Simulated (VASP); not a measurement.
# Fe (Im-3m) in VASP: a series of runs

The runs below take Fe through single point, with r2SCAN.

Program: VASP 6.6.1. These are calculated values, not measurements. Logs are shortened: lines on timing, memory, paths and dates and some standing lists are left out, and cuts for length are marked.

**1. The cell of the first run**

The structure is cubic, space group Im-3m (No. 229). Conventional cell: a = 2.886 Å, b = 2.886 Å, c = 2.886 Å, α = 90.00°, β = 90.00°, γ = 90.00°. Within 3.3 Å of Fe (site symmetry m-3m) lie 14 Fe at 2.50 to 2.89 Å.

**2. Single point, r2SCAN**

File POSCAR:

```
Fe
1.0
   -1.4430000000      1.4430000000      1.4430000000
    1.4430000000     -1.4430000000      1.4430000000
    1.4430000000      1.4430000000     -1.4430000000
Fe
1
Direct
    0.0000000000      0.0000000000      0.0000000000
```

File INCAR.step1:

```
SYSTEM = Fe
PREC = Accurate
ENCUT = 660
ISMEAR = -1
SIGMA = 0.05
LREAL = .FALSE.
LASPH = .TRUE.
NELM = 120
NBANDS = 10
GGA = PE
ALGO = Normal
EDIFF = 1E-5
LWAVE = .TRUE.
LCHARG = .FALSE.
GGA_COMPAT = .FALSE.
```

File INCAR.step2:

```
SYSTEM = Fe
PREC = Accurate
ENCUT = 660
EDIFF = 1E-6
ISMEAR = -1
SIGMA = 0.05
LREAL = .FALSE.
LASPH = .TRUE.
NELM = 120
ALGO = Normal
ISIF = 2
LWAVE = .FALSE.
LCHARG = .FALSE.
METAGGA = R2SCAN
LMIXTAU = .TRUE.
NBANDS = 10
ISTART = 1
GGA_COMPAT = .FALSE.
```

File KPOINTS:

```
regular mesh
0
G
  14 14 14
  0 0 0
```

Potentials or basis: VASP PAW PBE potentials, release 64 (Fe).

Launch:

```
> cat potpaw_PBE.64/Fe/POTCAR > POTCAR
> cp INCAR.step1 INCAR
> mpirun -np 1 vasp_std > vasp.out
> cp INCAR.step2 INCAR
> mpirun -np 1 vasp_std > vasp.out
```

OUTCAR:

```text
SYSTEM = Fe
   PREC = Accurate
   ENCUT = 660
   EDIFF = 1E-6
   ISMEAR = -1
   LREAL = .FALSE.
   LASPH = .TRUE.
   NELM = 120
   ISIF = 2
   METAGGA = R2SCAN
   ISTART = 1

 ion  position               nearest neighbor table
   1  0.000  0.000  0.000-

  LATTYP: Found a body centered cubic cell.
 ALAT       =     2.8860000000

  Lattice vectors:

 A1 = (  -1.4430000000,   1.4430000000,   1.4430000000)
 A2 = (   1.4430000000,  -1.4430000000,   1.4430000000)
 A3 = (   1.4430000000,   1.4430000000,  -1.4430000000)

Analysis of symmetry for initial positions (statically):
=====================================================================
 Subroutine PRICEL returns:
 Original cell was already a primitive cell.

 Routine SETGRP: Setting up the symmetry group for a
 body centered cubic supercell.

 Subroutine GETGRP returns: Found 48 space group operations
 (whereof 48 operations were pure point group operations)
 out of a pool of 48 trial point group operations.

The static configuration has the point symmetry O_h .

Analysis of symmetry for dynamics (positions and initial velocities):
=====================================================================
 Subroutine PRICEL returns:
 Original cell was already a primitive cell.

 Routine SETGRP: Setting up the symmetry group for a
 body centered cubic supercell.

 Subroutine GETGRP returns: Found 48 space group operations
 (whereof 48 operations were pure point group operations)
 out of a pool of 48 trial point group operations.

The dynamic configuration has the point symmetry O_h .

 Subroutine INISYM returns: Found 48 space group operations
 (whereof 48 operations are pure point group operations),
 and found     1 'primitive' translations

----------------------------------------------------------------------------------------

                                     Primitive cell

  volume of cell :      12.0187

  direct lattice vectors                    reciprocal lattice vectors
    -1.443000000  1.443000000  1.443000000     0.000000000  0.346500347  0.346500347
     1.443000000 -1.443000000  1.443000000     0.346500347  0.000000000  0.346500347
     1.443000000  1.443000000 -1.443000000     0.346500347  0.346500347  0.000000000

  length of vectors
[... 81 lines left out ...]
   LREAL  =      F    real-space projection
   EDIFFG = 0.1E-04   stopping-criterion for IOM
   NSW    =      0    number of steps for IOM
   IBRION =     -1    ionic relax: 0-MD 1-quasi-New 2-CG
   NFREE  =      0    steps in history (QN), initial steepest desc. (CG)
   ISIF   =      2    stress and relaxation
   ISYM   =      2    0-nonsym 1-usesym 2-fastsym
   POTIM  = 0.5000    time-step for ionic-motion
   TEBEG  =    0.0;   TEEND  =   0.0 temperature during run
   PSTRESS=    0.0 pullay stress
   NELECT =       8.0000    total number of electrons
   NUPDOWN=      -1.0000    fix difference up-down
   EMIN   =  10.00;   EMAX   =-10.00  energy-range for DOS
   EFERMI =   0.00;   METHOD = LEGACY
   ISMEAR =    -1;   SIGMA  =   0.05  broadening in eV -4-tet -1-fermi 0-gaus
   EFERMI_NEDOS =   21; number of points for ismear=-14 and -15
   IALGO  =     38    algorithm
   IMIX   =      4    mixing-type and parameters
     AMIX     =   0.40;   BMIX     =  1.00
     AMIX_MAG =   1.60;   BMIX_MAG =  1.00
  volume/ion in A,a.u.               =      12.02        81.11
  Fermi-wavevector in a.u.,A,eV,Ry     =   1.429394  2.701162 27.798962  2.043166
  Thomas-Fermi vector in A             =   2.549352
   LORBIT       =      0    0 simple, 1 ext, 2 COOP (PROOUT), +10 PAW based schemes
   METAGGA = R2SCAN    functional components
   LHFCALC =     F    Hartree Fock is set to
   AEXX    =    0.0000 exact exchange contribution
   IVDW    =     0    specifies the selected vdW correction
   LEPSILON=     F    determine dielectric tensor
   LRPA    =     F    only Hartree local field effects (RPA)
 non-spin polarized calculation
  energy-cutoff  :      660.00
  volume of cell :       12.02
 maximum number of plane-waves:       476
 NGX is ok and might be reduce to    24

 number of electron       7.9999998 magnetization

 Free energy of the ion-electron system (eV)
  ---------------------------------------------------
  ext. energy  EPLUGINS =         0.00000000
  ---------------------------------------------------
  free energy    TOTEN  =       -13.08470791 eV

  energy without entropy =      -13.05631300  energy(sigma->0) =      -13.07051045

 E-fermi :   5.1950     XC(G=0): -13.9437

 val. band max:        5.1938562619   @ k =   0.4286   0.0714   0.0714
 cond. band min:       5.2200308918   @ k =   0.0000   0.0000   0.0000
 fundamental gap:      0.0261746299
 Fermi energy:         5.1949755279

 k-point     1 :       0.0000    0.0000    0.0000
  band No.  band energies     occupation
      1      -3.3885      2.00000
      2       3.5719      2.00000
      3       3.5719      2.00000
      4       3.5719      2.00000
      5       5.2200      0.75456
      6       5.2200      0.75454
      7      30.6407      0.00000
      8      30.6407      0.00000
      9      30.6407      0.00000
     10      35.6010      0.00000
[... 287 lines left out ...]
 k-point    24 :       0.3571    0.2857    0.0000
  band No.  band energies     occupation
      1       2.0287      2.00000
      2       2.5773      2.00000
      3       2.9029      2.00000
      4       5.2315      0.65023
      5       5.4094      0.02710
      6      11.0389      0.00000
      7      12.8677      0.00000
      8      15.3468      0.00000
      9      24.5618      0.00000
     10      33.1954      0.00000

 [... further k-points ...]

------------------------ aborting loop because EDIFF is reached ----------------------------------------

  FORCE on cell =-STRESS in cart. coord.  units (eV):
  Direction    XX          YY          ZZ          XY          YZ          ZX
  --------------------------------------------------------------------------------------
  -------------------------------------------------------------------------------------
  Total       -2.5330538     -2.5330538     -2.5330538     -0.0000000      0.0000000      0.0000000
  in kB     -337.6727457   -337.6727457   -337.6727457     -0.0000000      0.0000000      0.0000000
  external PRESSURE =    -337.6727457 kB  Pullay stress =       0.0000000 kB

 VOLUME and BASIS-vectors are now :
 -----------------------------------------------------------------------------
  energy-cutoff  :      660.00
  volume of cell :       12.02
      direct lattice vectors                 reciprocal lattice vectors
    -1.443000000  1.443000000  1.443000000     0.000000000  0.346500347  0.346500347
     1.443000000 -1.443000000  1.443000000     0.346500347  0.000000000  0.346500347
     1.443000000  1.443000000 -1.443000000     0.346500347  0.346500347  0.000000000

 POSITION                                       TOTAL-FORCE (eV/Angst)
 -----------------------------------------------------------------------------------
      0.00000      0.00000      0.00000         0.000000      0.000000     -0.000000
 -----------------------------------------------------------------------------------
    total drift:                                0.000000      0.000000      0.000000

  FREE ENERGIE OF THE ION-ELECTRON SYSTEM (eV)
  ---------------------------------------------------
  free  energy   TOTEN  =       -13.0847079109 eV

  energy  without entropy=      -13.0563129965  energy(sigma->0) =      -13.07051045
```

It took 44 s on 1 thread of Intel Xeon (Emerald Rapids), shared host; peak memory 0.15 GiB.

Results:

```
Free energy            : -13.0847 eV
Pressure               : -33.8 GPa
Band gap on the k mesh : zero (bands 4 and 5 overlap by 1.54 eV)
```

Caveat: the cell stands under tension; the PAW data sets were made with another functional, which shifts forces and pressure a little; the run has no spin polarisation. Spin polarisation is off, so any magnetic state and its effect on volume and gap are missing.

**3. Single point, r2SCAN (12.62 Å³/atom)**

This run uses another cell than the first one, of 12.62 Å³/atom.

File POSCAR:

```
Fe
1.0
   -1.4666599429      1.4666599429      1.4666599429
    1.4666599429     -1.4666599429      1.4666599429
    1.4666599429      1.4666599429     -1.4666599429
Fe
1
Direct
    0.0000000000      0.0000000000      0.0000000000
```

File INCAR.step1:

```
PREC = Accurate
ENCUT = 660
ISMEAR = -1
SIGMA = 0.05
LREAL = False
LASPH = True
NELM = 120
NBANDS = 10
GGA = PE
ALGO = Normal
EDIFF = 1E-5
LWAVE = True
LCHARG = False
GGA_COMPAT = False
```

File INCAR.step2:

```
PREC = Accurate
ENCUT = 660
EDIFF = 1E-6
ISMEAR = -1
SIGMA = 0.05
LREAL = False
LASPH = True
NELM = 120
ALGO = Normal
ISIF = 2
LWAVE = False
LCHARG = True
METAGGA = R2SCAN
LMIXTAU = True
LELF = True
LVHAR = True
NBANDS = 10
ISTART = 1
GGA_COMPAT = False
```

File KPOINTS:

```
regular mesh
0
Gamma
  14 14 14
```

Potentials or basis: VASP PAW PBE potentials, release 64 (Fe).

Launch:

```
> cat potpaw_PBE.64/Fe/POTCAR > POTCAR
> cp INCAR.step1 INCAR
> mpirun -np 1 vasp_std > vasp.out
> cp INCAR.step2 INCAR
> mpirun -np 1 vasp_std > vasp.out
```

Wall time 47 s (1 thread of Intel Xeon 8481C, shared host); peak memory 0.16 GiB.

The run converged. Its results:

```
Free energy            : -12.9479 eV
Pressure               : -38.9 GPa
Band gap on the k mesh : zero (bands 4 and 5 overlap by 1.44 eV)
```

Levels at points of the mesh, in eV from the Fermi level:
| k point | band 1 | band 2 | band 3 | band 4 | band 5 | band 6 | band 7 | band 8 |
| --- | --- | --- | --- | --- | --- | --- | --- | --- |
| (0.00, 0.00, 0.00) | -8.30 | -1.52 | -1.52 | -1.52 | 0.03 | 0.03 | 24.95 | 24.95 |
| (0.50, 0.00, 0.00) | -4.10 | -2.55 | -0.05 | 0.21 | 0.39 | 0.93 | 7.17 | 18.26 |
| (0.50, 0.50, 0.50) | -3.66 | -3.66 | 0.69 | 0.69 | 0.69 | 9.70 | 9.70 | 9.70 |

Caveat: the cell stands under tension; the PAW data sets were made with another functional, which shifts forces and pressure a little; the run has no spin polarisation. Spin polarisation is off, so any magnetic state and its effect on volume and gap are missing.

**4. Single point, r2SCAN, collinear spin, ferromagnetic start (10.22 Å³/atom)**

This run uses another cell than the first one, of 10.22 Å³/atom.

File POSCAR:

```
Fe
1.0
   -1.3669080663      1.3669080663      1.3669080663
    1.3669080663     -1.3669080663      1.3669080663
    1.3669080663      1.3669080663     -1.3669080663
Fe
1
Direct
    0.0000000000      0.0000000000      0.0000000000
```

File INCAR.step1:

```
ALGO = Normal ; EDIFF = 1E-5
ENCUT = 660 ; GGA = PE
GGA_COMPAT = F ; ISMEAR = -1
ISPIN = 2 ; LASPH = T
LCHARG = F ; LMAXMIX = 4
LREAL = F ; LWAVE = T
MAGMOM = 3 ; NBANDS = 14
NELM = 200 ; PREC = Accurate
SIGMA = 0.05
```

File INCAR.step2:

```
ALGO = Normal ; EDIFF = 1E-6
ENCUT = 660 ; GGA_COMPAT = F
ISIF = 2 ; ISMEAR = -1
ISPIN = 2 ; ISTART = 1
LASPH = T ; LCHARG = F
LMAXMIX = 4 ; LMIXTAU = T
LORBIT = 11 ; LREAL = F
LWAVE = F ; MAGMOM = 3
METAGGA = R2SCAN ; NBANDS = 14
NELM = 200 ; PREC = Accurate
SIGMA = 0.05
```

File KPOINTS:

```
k-points
0
Gamma
  14 14 14
```

Launch:

```
> cat potpaw_PBE.64/Fe/POTCAR > POTCAR
> cp INCAR.step1 INCAR
> mpirun -np 1 vasp_std > vasp.out
> cp INCAR.step2 INCAR
> mpirun -np 1 vasp_std > vasp.out
```

Run time: 2.1 min. Hardware: 1 thread of Intel Xeon 8481C, shared host; peak memory 0.16 GiB.

It converged, with:

```yaml
Free_energy: -14.2264 eV
Pressure: 28.2 GPa
Net_moment: 2.31 μB per cell
Site_moments: Fe +2.33 μB
Valence_electrons_inside_the_program's_atomic_spheres: Fe 7.53
```

Levels at points of the mesh, in eV from the Fermi level:
Spin up:
| k point | band 2 | band 3 | band 4 | band 5 | band 6 | band 7 | band 8 | band 9 |
| --- | --- | --- | --- | --- | --- | --- | --- | --- |
| (0.00, 0.00, 0.00) | -2.83 | -2.83 | -2.83 | -1.43 | -1.43 | 27.43 | 27.43 | 27.43 |
| (0.50, 0.00, 0.00) | -4.10 | -1.33 | -1.21 | 0.35 | 0.84 | 8.66 | 20.37 | 23.01 |
| (0.50, 0.50, 0.50) | -5.81 | 0.03 | 0.03 | 0.03 | 11.40 | 11.40 | 11.40 | 17.37 |
Spin down:
```tsv
k point	band 1	band 2	band 3	band 4	band 5	band 6	band 7
(0.00, 0.00, 0.00)	-9.59	-0.01	-0.01	-0.01	2.72	2.72	27.11
(0.50, 0.00, 0.00)	-4.16	-1.66	0.40	2.50	3.07	3.64	10.68
(0.50, 0.50, 0.50)	-3.41	-3.41	3.27	3.27	3.27	11.69	11.69
```

Caveat: the cell stands under pressure; the PAW data sets were made with another functional, which shifts forces and pressure a little.

**5. Single point, r2SCAN (10.22 Å³/atom)**

This run uses another cell than the first one, of 10.22 Å³/atom.

POSCAR is that of step 4.

File INCAR.step1:

```
ALGO     = Normal         # electronic algorithm
EDIFF    = 1E-5           # SCF threshold, eV
ENCUT    = 660            # plane-wave cutoff, eV
GGA      = PE             # functional
GGA_COMPAT= F            
ISMEAR   = -1             # smearing method
LASPH    = T              # aspherical terms in the spheres
LCHARG   = F              # write CHGCAR
LREAL    = F              # projectors in reciprocal space
LWAVE    = T              # write WAVECAR
NBANDS   = 10             # bands
NELM     = 120            # most SCF steps
PREC     = Accurate       # precision mode
SIGMA    = 0.05           # smearing width, eV
```

File INCAR.step2:

```
ALGO     = Normal         # electronic algorithm
EDIFF    = 1E-6           # SCF threshold, eV
ENCUT    = 660            # plane-wave cutoff, eV
GGA_COMPAT= F            
ISIF     = 2              # what is computed and relaxed
ISMEAR   = -1             # smearing method
ISTART   = 1            
LASPH    = T              # aspherical terms in the spheres
LCHARG   = F              # write CHGCAR
LMIXTAU  = T            
LREAL    = F              # projectors in reciprocal space
LWAVE    = F              # write WAVECAR
METAGGA  = R2SCAN         # meta-GGA
NBANDS   = 10             # bands
NELM     = 120            # most SCF steps
PREC     = Accurate       # precision mode
SIGMA    = 0.05           # smearing width, eV
```

KPOINTS is that of step 4.

Launch:

```
> cat potpaw_PBE.64/Fe/POTCAR > POTCAR
> cp INCAR.step1 INCAR
> mpirun -np 1 vasp_std > vasp.out
> cp INCAR.step2 INCAR
> mpirun -np 1 vasp_std > vasp.out
```

Run time: 26 s. Hardware: 1 thread of Intel Xeon 8481C, shared host; peak memory 0.14 GiB.

The run converged. Its results:

* Free energy: -13.3124 eV
* Pressure: -1.4 GPa
* Band gap on the k mesh: zero (bands 4 and 5 overlap by 1.98 eV)

Levels at points of the mesh, in eV from the Fermi level:
| k point | band 1 | band 2 | band 3 | band 4 | band 5 | band 6 | band 7 | band 8 | band 9 |
| --- | --- | --- | --- | --- | --- | --- | --- | --- | --- |
| (0.00, 0.00, 0.00) | -9.58 | -2.01 | -2.01 | -2.01 | 0.00 | 0.00 | 27.13 | 27.13 | 27.13 |
| (0.50, 0.00, 0.00) | -5.34 | -3.42 | -0.06 | 0.27 | 0.35 | 1.33 | 9.11 | 20.13 | 23.31 |
| (0.50, 0.50, 0.50) | -5.03 | -5.03 | 0.99 | 0.99 | 0.99 | 11.27 | 11.27 | 11.27 | 17.54 |

Caveat: the PAW data sets were made with another functional, which shifts forces and pressure a little; the run has no spin polarisation. Spin polarisation is off, so any magnetic state and its effect on volume and gap are missing.

(Continued in part 2 of 3.)

The gap in the log of VASP goes by the Fermi energy; the results here count the filled bands.